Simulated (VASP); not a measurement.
H2Pb:

```
Pb H
1.0
     3.54204    0.00000    0.00000
    -1.77102    3.06750    0.00000
     0.00000    0.00000    5.84858
Pb H
2 4
Direct
  0.33333 0.66667 0.25000
  0.66667 0.33333 0.75000
  0.33333 0.66667 0.62500
  0.66667 0.33333 0.37500
  0.66667 0.33333 0.12500
  0.33333 0.66667 0.87500
```

| Quantity | Value |
| --- | --- |
| Program | VASP 6.6.1 |
| Task | relaxation of cell and atoms |
| Functional | PBE |
| Potentials or basis | VASP PAW PBE potentials, release 64 (Pb_d, H) |
| Cutoff | 600 eV |
| k mesh | 6 × 6 × 4 |
| Occupations | gaussian, width 0.1 eV |
| Spin | no spin polarisation |

At the start: pressure 23.5 GPa; volume 10.59 Å³/atom.

Q: Where does the relaxation end?

A: Over 37 steps the energy falls by 327.7 meV/atom and the volume is 13.94 Å³/atom (+31.6 %); space group P6_3/mmc (No. 194, to 0.1 Å) before and after.

The path:
```tsv
step	energy change (eV)	largest force (eV/Å)	pressure (GPa)	volume (Å³)
1	0.0000	0.9151	23.54	63.55
2	-1.3411	0.5333	4.39	78.94
3	-1.4634	0.3811	1.24	84.61
4	-1.4167	0.2473	-2.90	96.76
5	-1.4880	0.2866	-0.45	88.93
6	-1.4878	0.2943	-0.23	88.37
7	-1.5090	0.3372	-0.32	88.06
8	-1.5856	0.3143	-0.19	87.14
9	-1.6850	0.0781	0.68	85.30
10	-1.5527	0.4822	3.12	81.67
11	-1.6974	0.0286	1.12	84.52
12	-1.7138	0.0707	1.06	84.69
13	-1.7366	0.1691	0.76	85.14
14	-1.7368	0.1815	0.74	85.19
15	-1.7478	0.1618	0.59	85.63
16	-1.7725	0.0815	-0.02	86.93
17	-1.7755	0.0784	-1.34	89.55
18	-1.7813	0.0195	-0.77	88.47
19	-1.7908	0.0347	-0.53	87.61
20	-1.8229	0.0485	0.08	84.99
21	-1.8453	0.0978	2.63	79.72
22	-1.8477	0.0948	2.67	79.60
23	-1.8549	0.0779	2.92	79.25
24	-1.8707	0.0601	3.20	78.52
25	-1.8802	0.0433	4.12	77.00
26	-1.8833	0.0489	3.65	77.52
27	-1.8978	0.0334	3.28	77.98
28	-1.9303	0.0143	2.33	79.37
29	-1.9531	0.1142	0.72	82.13
30	-1.9531	0.1101	0.75	82.02
31	-1.9569	0.1001	0.56	82.37
32	-1.9624	0.0765	0.14	83.16
33	-1.9617	0.0272	-0.50	84.77
34	-1.9639	0.0538	-0.18	83.91
35	-1.9645	0.0434	-0.12	83.82
36	-1.9655	0.0112	0.13	83.53
37	-1.9663	0.0113	0.08	83.65
```

Final structure:
```
CELL_PARAMETERS angstrom
3.52613 0.00000 0.00000
-1.76307 3.05372 0.00000
0.00000 0.00000 7.76838
ATOMIC_POSITIONS crystal
Pb 0.33333 0.66667 0.25000
Pb 0.66667 0.33333 0.75000
H 0.33333 0.66667 0.59743
H 0.66667 0.33333 0.40257
H 0.66667 0.33333 0.09743
H 0.33333 0.66667 0.90257
```

Caveat: the volume moved by over 15 % at a fixed basis, so the end points are rough.

The PBE cell relaxation behind this (6 atoms in its input) took 6.9 min on one MPI rank of AMD EPYC 9R45 (Zen 5). Command: `mpirun -np 1 vasp_std > vasp.out`. The host was shared, so the time is rough.
